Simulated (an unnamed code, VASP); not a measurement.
## InAs: VASP beside the unnamed code

```xyz
2
Lattice="4.3354 0.0000 0.0000 -2.1677 3.7545 0.0000 0.0000 0.0000 18.8391" Properties=species:S:1:pos:R:3 pbc="T T T"
In    0.0000    2.5030    5.1695
As    2.1677    1.2515    4.5000
```

Alike in both runs: task single point; functional PBE; dispersion D3(BJ); k mesh 6 × 6 × 1; occupations gaussian, width 0.05 eV; no spin polarisation.

|  | VASP | unnamed code |
| --- | --- | --- |
| version | VASP 6.6.1 | unnamed code |
| potentials or method | VASP PAW PBE potentials, release 64 (In_d, As), cutoff 400 eV | scalar-relativistic, plane waves, PAW |
| valence electrons in the cell | 18 | 28 |

VASP gave:

| Quantity | Value |
| --- | --- |
| gap on the k mesh at the Fermi level (eV) | 0.85 |
| least direct gap on the mesh (eV) | 0.85 |
| rms of the force components (eV/Å) | 0.008 |

Problem. Estimate the unnamed code's values.

Solution. gap on the k mesh at the Fermi level (eV): 0.85; least direct gap on the mesh (eV): 0.85; rms of the force components (eV/Å): 0.006.

Atom by atom the forces differ by 0.002 eV/Å (rms over components). VASP's potentials hold 18 valence electrons a cell and the unnamed code's 28, so a difference there can come from the potentials and not from the codes.

Run times:

|  | VASP | unnamed code |
| --- | --- | --- |
| wall time | not given | 8.3 s |
| run on | 1 core | 1 thread |
| processor | Intel Xeon 8259CL | Arm Neoverse N1 |
| launch command | `mpirun -np 1 vasp_std > vasp.out` | `dft run input.yaml --threads 1 --pin off --max-ram 3072MiB --backend cpu --events-out ev --progress --plain --runs-dir out` |

Each time is that of a single run on a host shared with other jobs, which can slow it. A run may also have computed things that aren't shown. The unnamed code was a development build. These times show the scale of the cost.
